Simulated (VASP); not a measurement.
# In in VASP: single point with PBE0

Aim: the single point of In with PBE0.

Everything below comes from runs of VASP 6.6.1. Logs are shortened: lines on timing, memory, paths and dates and some standing lists are left out, and cuts for length are marked.

## 1. The cell of the first run

The cell holds a single atom in a box, 1 atom: a = 14.000 Å, b = 14.400 Å, c = 14.800 Å, α = 90.00°, β = 90.00°, γ = 90.00°.

## 2. Single point, PBE0, collinear spin

Input file POSCAR:

```
In
1.0
   14.0000000000      0.0000000000      0.0000000000
    0.0000000000     14.4000000000      0.0000000000
    0.0000000000      0.0000000000     14.8000000000
In
1
Direct
    0.5000000000      0.5000000000      0.5000000000
```

Input file INCAR.step1:

```
ALGO = Normal ; EDIFF = 1E-5
ENCUT = 450 ; GGA = PE
GGA_COMPAT = False ; ISIF = 2
ISMEAR = -1 ; ISPIN = 2
ISYM = 0 ; LASPH = True
LCHARG = False ; LORBIT = 11
LREAL = False ; LWAVE = True
MAGMOM = 0.999 ; NBANDS = 16
NELM = 200 ; PREC = Accurate
SIGMA = 0.01
```

Input file INCAR.step2:

```
AEXX = 0.25 ; ALGO = Normal
EDIFF = 1E-6 ; ENCUT = 450
GGA = PE ; GGA_COMPAT = False
ISIF = 2 ; ISMEAR = -1
ISPIN = 2 ; ISTART = 1
ISYM = 0 ; LASPH = True
LCHARG = False ; LHFCALC = True
LORBIT = 11 ; LREAL = False
LWAVE = False ; MAGMOM = 0.999
NBANDS = 16 ; NELM = 200
PREC = Accurate ; PRECFOCK = Normal
SIGMA = 0.01
```

Input file KPOINTS:

```
k-points
0
Gamma
  1 1 1
```

Potentials or basis: VASP PAW PBE potentials, release 64 (In_d).

Started as:

```bash
$ cat potpaw_PBE.64/In_d/POTCAR > POTCAR
$ cp INCAR.step1 INCAR
$ mpirun -np 8 vasp_gam > vasp.out
$ cp INCAR.step2 INCAR
$ mpirun -np 8 vasp_gam > vasp.out
```

OUTCAR:

```text
AEXX = 0.25
   EDIFF = 1E-6
   ENCUT = 450
   GGA = PE
   ISIF = 2
   ISMEAR = -1
   ISPIN = 2
   ISTART = 1
   ISYM = 0
   LASPH = True
   LHFCALC = True
   LORBIT = 11
   LREAL = False
   NELM = 200
   PREC = Accurate
   PRECFOCK = Normal

 ion  position               nearest neighbor table
   1  0.500  0.500  0.500-

IMPORTANT INFORMATION: All symmetrisations will be switched off!
NOSYMM: (Re-)initialisation of all symmetry stuff for point group C_1.

----------------------------------------------------------------------------------------

                                     Primitive cell

  volume of cell :    2983.6800

  direct lattice vectors                    reciprocal lattice vectors
    14.000000000  0.000000000  0.000000000     0.071428571  0.000000000  0.000000000
     0.000000000 14.400000000  0.000000000     0.000000000  0.069444444  0.000000000
     0.000000000  0.000000000 14.800000000     0.000000000  0.000000000  0.067567568

  length of vectors
    14.000000000 14.400000000 14.800000000     0.071428571  0.069444444  0.067567568

  position of ions in fractional coordinates (direct lattice)
     0.500000000  0.500000000  0.500000000

  ion indices of the primitive-cell ions
   primitive index   ion index
                 1           1

----------------------------------------------------------------------------------------

 KPOINTS: k-points

Automatic generation of k-mesh.
 Grid dimensions read from file:
 generate k-points for:    1    1    1

 Generating k-lattice:

  Cartesian coordinates                     Fractional coordinates (reciprocal lattice)
     0.071428571  0.000000000  0.000000000     1.000000000  0.000000000  0.000000000
     0.000000000  0.069444444  0.000000000     0.000000000  1.000000000  0.000000000
     0.000000000  0.000000000  0.067567568     0.000000000  0.000000000  1.000000000

  Length of vectors
     0.071428571  0.069444444  0.067567568

  Shift w.r.t. Gamma in fractional coordinates (k-lattice)
     0.000000000  0.000000000  0.000000000

 Subroutine IBZKPT returns following result:
 ===========================================

 Found      1 irreducible k-points:

 Following reciprocal coordinates:
            Coordinates               Weight
  0.000000  0.000000  0.000000      1.000000
   k-points           NKPTS =      1   k-points in BZ     NKDIM =      1   number of bands    NBANDS=     16
   number of dos      NEDOS =    301   number of ions     NIONS =      1
   total plane-waves  NPLWV = ******
   dimension x,y,z NGX =    98 NGY =  100 NGZ =  108
   dimension x,y,z NGXF=   196 NGYF=  200 NGZF=  216
   ions per type =               1
   NGX,Y,Z   is equivalent  to a cutoff of  11.64, 11.54, 12.13 a.u.
   NGXF,Y,Z  is equivalent  to a cutoff of  23.27, 23.09, 24.26 a.u.
 SYSTEM =  unknown system
   PREC   = accura    normal or accurate (medium, high low for compatibility)
   ISTART =      1    job   : 0-new  1-cont  2-samecut
   ICHARG =      0    charge: 1-file 2-atom 10-const
   ISPIN  =      2    spin polarized calculation?
   LNONCOLLINEAR =      F non collinear calculations
   LSORBIT =      F    spin-orbit coupling
   LASPH  =      T    aspherical Exc in radial PAW
   ENCUT  =  450.0 eV  33.07 Ry    5.75 a.u.  24.22 24.91 25.60*2*pi/ulx,y,z
   NELM   =    200;   NELMIN=  2; NELMDL=  0     # of ELM steps
   EDIFF  = 0.1E-05   stopping-criterion for ELM
   LREAL  =      F    real-space projection
   EDIFFG = 0.1E-04   stopping-criterion for IOM
   NSW    =      0    number of steps for IOM
   IBRION =     -1    ionic relax: 0-MD 1-quasi-New 2-CG
   NFREE  =      0    steps in history (QN), initial steepest desc. (CG)
   ISIF   =      2    stress and relaxation
   ISYM   =      0    0-nonsym 1-usesym 2-fastsym
   POTIM  = 0.5000    time-step for ionic-motion
   TEBEG  =    0.0;   TEEND  =   0.0 temperature during run
   PSTRESS=    0.0 pullay stress
   NELECT =      13.0000    total number of electrons
   NUPDOWN=      -1.0000    fix difference up-down
   EMIN   =  10.00;   EMAX   =-10.00  energy-range for DOS
   EFERMI =   0.00;   METHOD = LEGACY
   ISMEAR =    -1;   SIGMA  =   0.01  broadening in eV -4-tet -1-fermi 0-gaus
   EFERMI_NEDOS =   21; number of points for ismear=-14 and -15
   IALGO  =     38    algorithm
   IMIX   =      1    mixing-type and parameters
     AMIX     =   0.40;   BMIX     =  1.00
     AMIX_MAG =   1.60;   BMIX_MAG =  1.00
  volume/ion in A,a.u.               =    2983.68     20134.87
  Fermi-wavevector in a.u.,A,eV,Ry     =   0.267386  0.505286  0.972752  0.071495
  Thomas-Fermi vector in A             =   1.102613
   LORBIT       =     11    0 simple, 1 ext, 2 COOP (PROOUT), +10 PAW based schemes
   GGA     = PE    functional components
   LHFCALC =     T    Hartree Fock is set to
   PRECFOCK=normal    Normal, Fast or Accurate (Low or Medium for compatibility)
   ENCUT4O =  -1.0   cutoff for four orbital integrals eV
   NKREDX  =     1    reduce k-point grid by
   NKREDY  =     1    reduce k-point grid by
   NKREDZ  =     1    reduce k-point grid by
   AEXX    =    0.2500 exact exchange contribution
   HFSCREEN=    0.0000 screening length (either q_TF or 0.3 A-1)
   HFSCREENC=   0.0000 screening length for correlation (either q_TF or 0.3 A-1)
   ENCUTFOCK=  -1.0 apply spherical cutoff to Coloumb kernel
   IVDW    =     0    specifies the selected vdW correction
   LEPSILON=     F    determine dielectric tensor
   LRPA    =     F    only Hartree local field effects (RPA)
 spin polarized calculation
  energy-cutoff  :      450.00
  volume of cell :     2983.68
 maximum number of plane-waves:     32318
 NGX is ok and might be reduce to    98

 number of electron      12.9999995 magnetization       1.0000000

 Free energy of the ion-electron system (eV)
  ---------------------------------------------------
  ext. energy  EPLUGINS =         0.00000000
  ---------------------------------------------------
  free energy    TOTEN  =        -0.92856329 eV

  energy without entropy =       -0.92856329  energy(sigma->0) =       -0.92856329

 E-fermi :  -3.2275     XC(G=0):  -0.3048

 val. band max:       -3.5078079246   @ k =   0.0000   0.0000   0.0000
 cond. band min:      -1.8073833274   @ k =   0.0000   0.0000   0.0000
 fundamental gap:      1.7004245972
 Fermi energy:        -3.2274690243

 spin component 1

 k-point     1 :       0.0000    0.0000    0.0000
  band No.  band energies     occupation
      1     -21.0833      1.00000
      2     -21.0833      1.00000
      3     -20.8817      1.00000
      4     -20.8816      1.00000
      5     -20.8087      1.00000
      6      -9.2666      1.00000
[... 8 lines left out ...]
     15       0.6896      0.00000
     16       0.7382      0.00000
 Fermi energy:        -3.2274690243

 spin component 2

 k-point     1 :       0.0000    0.0000    0.0000
  band No.  band energies     occupation
      1     -21.0803      1.00000
      2     -21.0803      1.00000
      3     -20.7871      1.00000
      4     -20.7871      1.00000
      5     -20.6966      1.00000
      6      -8.5553      1.00000
[... 8 lines left out ...]
     15       0.8463      0.00000
     16       0.9095      0.00000

------------------------ aborting loop because EDIFF is reached ----------------------------------------

  FORCE on cell =-STRESS in cart. coord.  units (eV):
  Direction    XX          YY          ZZ          XY          YZ          ZX
  --------------------------------------------------------------------------------------
  -------------------------------------------------------------------------------------
  Total       -0.0296158     -0.0312349     -0.0323508      0.0011437     -0.0012839     -0.0000906
  in kB       -0.0159031     -0.0167725     -0.0173717      0.0006141     -0.0006894     -0.0000487
  external PRESSURE =      -0.0166825 kB  Pullay stress =       0.0000000 kB

 VOLUME and BASIS-vectors are now :
 -----------------------------------------------------------------------------
  energy-cutoff  :      450.00
  volume of cell :     2983.68
      direct lattice vectors                 reciprocal lattice vectors
    14.000000000  0.000000000  0.000000000     0.071428571  0.000000000  0.000000000
     0.000000000 14.400000000  0.000000000     0.000000000  0.069444444  0.000000000
     0.000000000  0.000000000 14.800000000     0.000000000  0.000000000  0.067567568

 POSITION                                       TOTAL-FORCE (eV/Angst)
 -----------------------------------------------------------------------------------
      7.00000      7.20000      7.40000        -0.000000      0.000000      0.000000
 -----------------------------------------------------------------------------------
    total drift:                               -0.000000      0.000000      0.000000

  FREE ENERGIE OF THE ION-ELECTRON SYSTEM (eV)
  ---------------------------------------------------
  free  energy   TOTEN  =        -0.9285632886 eV

  energy  without entropy=       -0.9285632886  energy(sigma->0) =       -0.92856329

 total charge

# of ion       s       p       d       tot
------------------------------------------
    1        1.208   0.262   9.838  11.308

 magnetization (x)

# of ion       s       p       d       tot
------------------------------------------
    1       -0.008   0.262  -0.004   0.250
```

It took 13 min on 8 MPI ranks of Intel Xeon Platinum 8375C at 2.90GHz (Ice Lake), shared host; peak memory 0.65 GiB.

What came out:

```
Free energy                                           : -0.9286 eV
Pressure                                              : 0.0 GPa
Band gap on the k mesh                                : 1.70 eV
Net moment                                            : 1.00 μB per cell
Site moments                                          : In +0.25 μB
Valence electrons inside the program's atomic spheres : In 11.31
```

Caveat: the PAW data sets were made with another functional, which shifts forces and pressure a little; spin-orbit coupling is left out, which moves the levels of the heavy elements.
